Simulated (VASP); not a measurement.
## Si: single point with r2SCAN

Crystal: Si.

```
CELL_PARAMETERS angstrom
4.60416 -2.45534 0.00000
4.60416 2.45534 0.00000
0.00000 0.00000 5.91280
ATOMIC_POSITIONS crystal
Si 0.49999 0.50001 0.77085
Si 0.50001 0.49999 0.22915
Si 0.00001 0.99999 0.27085
Si 0.99999 0.00001 0.72915
Si 0.72515 0.72515 0.50000
Si 0.22515 0.22515 0.00000
Si 0.27485 0.27485 0.50000
Si 0.77485 0.77485 0.00000
```

This cell differs from its parent crystal: strain +0.1000 x Voigt [0, 0, 1, 0, 0, 0].

```yaml
Program: VASP 6.6.1
Task: single point
Functional: r2SCAN
Potentials_or_basis: VASP PAW PBE potentials, release 64 (Si)
Cutoff: 520 eV
k_mesh: 10 × 10 × 8
Occupations: gaussian, width 0.15 eV
Spin: no spin polarisation
Dipole_correction: no
Further_INCAR_settings: ALGO = Normal; EDIFF = 1e-06; NBANDS = 26
```

```json
{
 "Pressure": "-8.0 GPa",
 "Largest force": "0.189 eV/Å",
 "Band gap on the k mesh": "zero (bands 16 and 17 overlap by 3.74 eV)"
}
```

Forces on the atoms (eV/Å):
```
Si   0.000  0.000 -0.004
Si   0.000  0.000  0.004
Si   0.000  0.000 -0.004
Si   0.000  0.000  0.004
Si  -0.189  0.000  0.000
Si  -0.189  0.000  0.000
Si   0.189  0.000  0.000
Si   0.189  0.000  0.000
```

Stress tensor (GPa, compression positive):
```
 -6.80   0.00   0.00
  0.00  -4.84   0.00
  0.00   0.00 -12.24
```

Levels at points of the mesh, in eV from the Fermi level:
| k point | band 13 | band 14 | band 15 | band 16 | band 17 | band 18 | band 19 | band 20 |
| --- | --- | --- | --- | --- | --- | --- | --- | --- |
| (0.00, 0.00, 0.00) | -2.49 | -2.45 | -2.31 | -2.19 | -2.16 | -2.04 | -1.86 | 1.87 |
| (0.50, 0.00, 0.00) | -1.57 | -1.57 | 0.30 | 0.30 | 2.31 | 2.31 | 2.52 | 2.52 |
| (0.50, 0.50, 0.00) | -1.85 | -1.71 | -0.74 | 0.94 | 1.66 | 1.87 | 2.45 | 2.69 |
| (0.00, 0.00, 0.50) | -4.01 | -4.01 | -3.35 | -3.35 | 2.18 | 2.18 | 2.51 | 2.51 |
| (0.50, 0.00, 0.50) | -0.53 | -0.53 | 0.23 | 0.23 | 0.48 | 0.48 | 0.73 | 0.73 |
| (0.50, 0.50, 0.50) | -1.48 | -1.48 | -0.86 | -0.86 | 0.26 | 0.26 | 1.04 | 1.04 |

Run time: 56 min on 1 thread of AMD EPYC 7R13 (shared host), peak memory 0.49 GiB.

Caveat: the cell differs from its parent crystal (strain +0.1000 x Voigt [0, 0, 1, 0, 0, 0]); the stress differs along the axes, from -12 to -5 GPa; the PAW data sets were made with another functional, which shifts forces and pressure a little.
